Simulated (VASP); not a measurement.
## PbSe2 (fluorite type): single point with PBE

Crystal: PbSe2 (fluorite type).

```
Pb Se
1.0
     0.00000    3.56184    3.56184
     3.56184    0.00000    3.56184
     3.56184    3.56184    0.00000
Pb Se
1 2
Direct
  0.00000 0.00000 0.00000
  0.25000 0.25000 0.25000
  0.75000 0.75000 0.75000
```

```yaml
Program: VASP 6.6.1
Task: single point
Functional: PBE
Potentials_or_basis: VASP PAW PBE potentials, release 64 (Pb_d, Se)
Cutoff: 500 eV
k_mesh: 9 × 9 × 9
Occupations: fermi-dirac, width 0.03 eV
Spin: no spin polarisation
Dipole_correction: no
Further_INCAR_settings: ALGO = Normal; EDIFF = 1e-06; NBANDS = 20
```

```yaml
Pressure: 0.0 GPa
```

Levels at points of the mesh, in eV from the Fermi level:
```tsv
k point	band 10	band 11	band 12	band 13	band 14	band 15	band 16	band 17
(0.00, 0.00, 0.00)	-2.10	-2.10	-0.96	-0.96	-0.96	2.48	2.48	2.48
```

Wall time 66 s on 1 thread of Intel Xeon 6975P-C, with other jobs on the host, peak memory 0.26 GiB.

Caveat: this odd mesh misses L, where the gap lies, so gap, dielectric constants and Born charges aren't listed; spin-orbit coupling is left out, which moves the levels of the heavy elements.
